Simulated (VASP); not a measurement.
# Ge (Fd-3m) in VASP: further runs

Runs on Ge. Level: PBE. Tasks: relaxation of cell and atoms, single point.

Program: VASP 6.6.1. These are calculated values, not measurements. Logs are shortened: lines on timing, memory, paths and dates and some standing lists are left out, and cuts for length are marked.

## 1. The cell of the first run

The structure is cubic, space group Fd-3m (No. 227). Conventional cell: a = 6.034 Å, b = 6.034 Å, c = 6.034 Å, α = 90.00°, β = 90.00°, γ = 90.00°. Ge (site symmetry -43m) has 4 Ge at 2.61 Å within 3.4 Å.

## 2. Relaxation of cell and atoms, PBE

INCAR reads:

```
PREC     = Accurate       # precision mode
ENCUT    = 600            # plane-wave cutoff, eV
EDIFF    = 1E-6           # SCF threshold, eV
ISMEAR   = 0              # smearing method
SIGMA    = 0.1            # smearing width, eV
LREAL    = False          # projectors in reciprocal space
LASPH    = True           # aspherical terms in the spheres
NELM     = 80             # most SCF steps
ALGO     = Normal         # electronic algorithm
ISIF     = 3              # what is computed and relaxed
LWAVE    = False          # write WAVECAR
LCHARG   = False          # write CHGCAR
GGA      = PE             # functional
IBRION   = 2              # ionic algorithm
NSW      = 80             # ionic steps
EDIFFG   = -0.01          # ionic threshold
```

KPOINTS reads:

```
Automatic mesh
0
Gamma
  12 12 12
```

POSCAR reads:

```
Ge
1.0
    0.0000000000      3.0168028707      3.0168028707
    3.0168028707      0.0000000000      3.0168028707
    3.0168028707      3.0168028707      0.0000000000
Ge
2
Direct
    0.0000000000      0.0000000000      0.0000000000
    0.2500000000      0.2500000000      0.2500000000
```

Potentials or basis: VASP PAW PBE potentials, release 64 (Ge_d).

Run with:

```sh
$ cat potpaw_PBE.64/Ge_d/POTCAR > POTCAR
$ mpirun -np 1 vasp_std > vasp.out
```

OUTCAR:

```text
PREC = Accurate
   ENCUT = 600
   EDIFF = 1E-6
   ISMEAR = 0
   LREAL = False
   LASPH = True
   NELM = 80
   ISIF = 3
   GGA = PE
   IBRION = 2
   NSW = 80
   EDIFFG = -0.01

 ion  position               nearest neighbor table
   1  0.000  0.000  0.000-   2 2.61   2 2.61   2 2.61   2 2.61
   2  0.250  0.250  0.250-   1 2.61   1 2.61   1 2.61   1 2.61

  LATTYP: Found a face centered cubic cell.
 ALAT       =     6.0336057414

  Lattice vectors:

 A1 = (   0.0000000000,   3.0168028707,   3.0168028707)
 A2 = (   3.0168028707,   0.0000000000,   3.0168028707)
 A3 = (   3.0168028707,   3.0168028707,   0.0000000000)

Analysis of symmetry for initial positions (statically):
=====================================================================
 Subroutine PRICEL returns:
 Original cell was already a primitive cell.

 Routine SETGRP: Setting up the symmetry group for a
 face centered cubic supercell.

 Subroutine GETGRP returns: Found 48 space group operations
 (whereof 24 operations were pure point group operations)
 out of a pool of 48 trial point group operations.

The static configuration has the point symmetry T_d .
 The point group associated with its full space group is O_h .

Analysis of symmetry for dynamics (positions and initial velocities):
=====================================================================
 Subroutine PRICEL returns:
 Original cell was already a primitive cell.

 Routine SETGRP: Setting up the symmetry group for a
 face centered cubic supercell.

 Subroutine GETGRP returns: Found 48 space group operations
 (whereof 24 operations were pure point group operations)
 out of a pool of 48 trial point group operations.

The dynamic configuration has the point symmetry T_d .
 The point group associated with its full space group is O_h .

 Subroutine INISYM returns: Found 48 space group operations
 (whereof 24 operations are pure point group operations),
 and found     1 'primitive' translations

----------------------------------------------------------------------------------------

                                     Primitive cell

  volume of cell :      54.9124

  direct lattice vectors                    reciprocal lattice vectors
     0.000000000  3.016802871  3.016802871    -0.165738373  0.165738373  0.165738373
     3.016802871  0.000000000  3.016802871     0.165738373 -0.165738373  0.165738373
     3.016802871  3.016802871  0.000000000     0.165738373  0.165738373 -0.165738373

  length of vectors
     4.266403535  4.266403535  4.266403535     0.287067283  0.287067283  0.287067283

  position of ions in fractional coordinates (direct lattice)
     0.000000000  0.000000000  0.000000000
     0.250000000  0.250000000  0.250000000

  ion indices of the primitive-cell ions
   primitive index   ion index
                 1           1
                 2           2

----------------------------------------------------------------------------------------

 KPOINTS: Automatic mesh

Automatic generation of k-mesh.
 Grid dimensions read from file:
 generate k-points for:   12   12   12

 Generating k-lattice:

  Cartesian coordinates                     Fractional coordinates (reciprocal lattice)
    -0.013811531  0.013811531  0.013811531     0.083333333  0.000000000  0.000000000
     0.013811531 -0.013811531  0.013811531     0.000000000  0.083333333  0.000000000
     0.013811531  0.013811531 -0.013811531     0.000000000  0.000000000  0.083333333

  Length of vectors
     0.023922274  0.023922274  0.023922274

  Shift w.r.t. Gamma in fractional coordinates (k-lattice)
     0.000000000  0.000000000  0.000000000

 Subroutine IBZKPT returns following result:
 ===========================================

 Found     72 irreducible k-points:

 Following reciprocal coordinates:
            Coordinates               Weight
  0.000000  0.000000  0.000000      1.000000
  0.083333  0.000000  0.000000      8.000000
  0.166667  0.000000  0.000000      8.000000
  0.250000  0.000000  0.000000      8.000000
  0.333333  0.000000  0.000000      8.000000
  0.416667  0.000000  0.000000      8.000000
[... 16 lines left out ...]
  0.500000  0.166667  0.000000     24.000000
 -0.416667  0.166667  0.000000     24.000000
 [... further k-points ...]
   k-points           NKPTS =     72   k-points in BZ     NKDIM =     72   number of bands    NBANDS=     18
   number of dos      NEDOS =    301   number of ions     NIONS =      2
   total plane-waves  NPLWV =  46656
   dimension x,y,z NGX =    36 NGY =   36 NGZ =   36
   dimension x,y,z NGXF=    72 NGYF=   72 NGZF=   72
   ions per type =               2
   NGX,Y,Z   is equivalent  to a cutoff of  14.03, 14.03, 14.03 a.u.
   NGXF,Y,Z  is equivalent  to a cutoff of  28.06, 28.06, 28.06 a.u.
 SYSTEM =  unknown system
   PREC   = accura    normal or accurate (medium, high low for compatibility)
   ISTART =      0    job   : 0-new  1-cont  2-samecut
   ICHARG =      2    charge: 1-file 2-atom 10-const
   ISPIN  =      1    spin polarized calculation?
   LNONCOLLINEAR =      F non collinear calculations
   LSORBIT =      F    spin-orbit coupling
   LASPH  =      T    aspherical Exc in radial PAW
   ENCUT  =  600.0 eV  44.10 Ry    6.64 a.u.   8.52  8.52  8.52*2*pi/ulx,y,z
   NELM   =     80;   NELMIN=  2; NELMDL= -5     # of ELM steps
   EDIFF  = 0.1E-05   stopping-criterion for ELM
   LREAL  =      F    real-space projection
   EDIFFG = -.1E-01   stopping-criterion for IOM
   NSW    =     80    number of steps for IOM
   IBRION =      2    ionic relax: 0-MD 1-quasi-New 2-CG
   NFREE  =      1    steps in history (QN), initial steepest desc. (CG)
   ISIF   =      3    stress and relaxation
   ISYM   =      2    0-nonsym 1-usesym 2-fastsym
   POTIM  = 0.5000    time-step for ionic-motion
   TEBEG  =    0.0;   TEEND  =   0.0 temperature during run
   PSTRESS=    0.0 pullay stress
   NELECT =      28.0000    total number of electrons
   NUPDOWN=      -1.0000    fix difference up-down
   EMIN   =  10.00;   EMAX   =-10.00  energy-range for DOS
   EFERMI =   0.00;   METHOD = LEGACY
   ISMEAR =     0;   SIGMA  =   0.10  broadening in eV -4-tet -1-fermi 0-gaus
   EFERMI_NEDOS =   21; number of points for ismear=-14 and -15
   IALGO  =     38    algorithm
   IMIX   =      4    mixing-type and parameters
     AMIX     =   0.40;   BMIX     =  1.00
     AMIX_MAG =   1.60;   BMIX_MAG =  1.00
  volume/ion in A,a.u.               =      27.46       185.28
  Fermi-wavevector in a.u.,A,eV,Ry     =   1.307888  2.471550 23.273734  1.710571
  Thomas-Fermi vector in A             =   2.438592
   LORBIT       =      0    0 simple, 1 ext, 2 COOP (PROOUT), +10 PAW based schemes
   GGA     = PE    functional components
   LHFCALC =     F    Hartree Fock is set to
   AEXX    =    0.0000 exact exchange contribution
   IVDW    =     0    specifies the selected vdW correction
   LEPSILON=     F    determine dielectric tensor
   LRPA    =     F    only Hartree local field effects (RPA)
 conjugate gradient relaxation of ions
 non-spin polarized calculation
 Gauss-broadening in eV      SIGMA  =   0.10
  energy-cutoff  :      600.00
  volume of cell :       54.91
 maximum number of plane-waves:      1853
 NGX is ok and might be reduce to    36
   NGX = 17   NGY = 17   NGZ = 17

--------------------------------------- Ionic step        1  -------------------------------------------

 number of electron      27.9999999 magnetization

 Free energy of the ion-electron system (eV)
  ---------------------------------------------------
  ext. energy  EPLUGINS =         0.00000000
  ---------------------------------------------------
  free energy    TOTEN  =        -8.88953043 eV

  energy without entropy =       -8.88829766  energy(sigma->0) =       -8.88891404

------------------------ aborting loop because EDIFF is reached ----------------------------------------

  FORCE on cell =-STRESS in cart. coord.  units (eV):
  Direction    XX          YY          ZZ          XY          YZ          ZX
  --------------------------------------------------------------------------------------
  -------------------------------------------------------------------------------------
  Total       -1.9843656     -1.9843656     -1.9843656     -0.0000000      0.0000000      0.0000000
  in kB      -57.8977220    -57.8977220    -57.8977220     -0.0000000      0.0000000      0.0000000
  external PRESSURE =     -57.8977220 kB  Pullay stress =       0.0000000 kB
[... 165 lines left out ...]
  energy  without entropy=       -9.0370416125  energy(sigma->0) =       -9.03727589

--------------------------------------- Ionic step        6  -------------------------------------------

 number of electron      28.0000002 magnetization

 Free energy of the ion-electron system (eV)
  ---------------------------------------------------
  ext. energy  EPLUGINS =         0.00000000
  ---------------------------------------------------
  free energy    TOTEN  =        -9.03757589 eV

  energy without entropy =       -9.03712335  energy(sigma->0) =       -9.03734962

 E-fermi :   4.4471     XC(G=0):  -9.6655

 val. band max:        4.3146316124   @ k =   0.0833   0.0000   0.0000
 cond. band min:       4.4687984450   @ k =   0.0000   0.0000   0.0000
 fundamental gap:      0.1541668327
 Fermi energy:         4.4470726489

 k-point     1 :       0.0000    0.0000    0.0000
  band No.  band energies     occupation
      1     -20.2772      2.00000
      2     -20.2772      2.00000
      3     -20.2772      2.00000
      4     -20.2451      2.00000
      5     -20.2451      2.00000
      6     -20.0626      2.00000
[... 10 lines left out ...]
     17       6.9977      0.00000
     18       6.9977      0.00000
[... 466 lines left out ...]
      2     -20.3036      2.00000
      3     -20.2421      2.00000
      4     -20.1982      2.00000
      5     -20.1921      2.00000
      6     -20.1132      2.00000
[... 10 lines left out ...]
     17       9.0999      0.00000
     18      11.7738      0.00000

 [... further k-points ...]

------------------------ aborting loop because EDIFF is reached ----------------------------------------

  FORCE on cell =-STRESS in cart. coord.  units (eV):
  Direction    XX          YY          ZZ          XY          YZ          ZX
  --------------------------------------------------------------------------------------
  -------------------------------------------------------------------------------------
  Total        0.0017627      0.0017627      0.0017627     -0.0000000      0.0000000     -0.0000000
  in kB        0.0590240      0.0590240      0.0590240     -0.0000000      0.0000000     -0.0000000
  external PRESSURE =       0.0590240 kB  Pullay stress =       0.0000000 kB
[... 17 lines left out ...]
  FREE ENERGIE OF THE ION-ELECTRON SYSTEM (eV)
  ---------------------------------------------------
  free  energy   TOTEN  =        -9.0375758899 eV

  energy  without entropy=       -9.0371233473  energy(sigma->0) =       -9.03734962

 reached required accuracy - stopping structural energy minimisation
```

Wall time 2.9 min (1 thread of AMD EPYC 9R45 (Zen 5), shared host); peak memory 0.22 GiB.

Results:

```yaml
Free_energy: -9.0376 eV
Relaxed_volume: 23.92 Å³/atom
Relaxed_cell: a = 4.075 Å, b = 4.075 Å, c = 4.075 Å, α = 60.00°, β = 60.00°, γ = 60.00°
Space_group_after_relaxing_to_0.1_Å: Fd-3m (No. 227)
Energy_gained_by_relaxing: 74.0 meV/atom
Ionic_steps: 6
Pressure_after_relaxing: 0.0 GPa
Band_gap_on_the_k_mesh: zero (filled and empty bands touch)
```

The path:
| step | energy change (eV) | largest force (eV/Å) | pressure (GPa) | volume (Å³) |
| --- | --- | --- | --- | --- |
| 1 | 0.0000 | 0.0000 | -5.79 | 54.91 |
| 2 | -0.1475 | 0.0000 | 0.55 | 47.40 |
| 3 | -0.1481 | 0.0000 | 0.07 | 47.81 |
| 4 | -0.1479 | 0.0000 | -0.40 | 47.95 |
| 5 | -0.1480 | 0.0000 | -0.32 | 47.92 |
| 6 | -0.1480 | 0.0000 | 0.01 | 47.85 |

Final structure:
```cif
data_structure
_symmetry_space_group_name_H-M 'P 1'
_symmetry_Int_Tables_number 1
_cell_length_a 4.0750
_cell_length_b 4.0750
_cell_length_c 4.0750
_cell_angle_alpha 60.000
_cell_angle_beta 60.000
_cell_angle_gamma 60.000
_cell_volume 47.85
loop_
_atom_site_label
_atom_site_type_symbol
_atom_site_fract_x
_atom_site_fract_y
_atom_site_fract_z
_atom_site_occupancy
Ge1 Ge 0.00000 0.00000 0.00000 1
Ge2 Ge 0.25000 0.25000 0.25000 1
```

Levels at points of the mesh, in eV from the Fermi level:
| k point | band 10 | band 11 | band 12 | band 13 | band 14 | band 15 | band 16 | band 17 | band 18 |
| --- | --- | --- | --- | --- | --- | --- | --- | --- | --- |
| (0.00, 0.00, 0.00) | -24.50 | -12.34 | -0.44 | 0.02 | 0.02 | 0.02 | 2.55 | 2.55 | 2.55 |
| (0.50, 0.00, 0.00) | -24.48 | -10.38 | -7.33 | -1.30 | -1.30 | 0.04 | 3.74 | 3.74 | 7.12 |
| (0.50, 0.50, 0.00) | -24.46 | -8.66 | -8.66 | -2.86 | -2.86 | 0.84 | 0.84 | 9.09 | 9.09 |

Caveat: semilocal functionals underestimate gaps, so a narrow gap can read as zero.

(Part 1 of 2 ends here.)
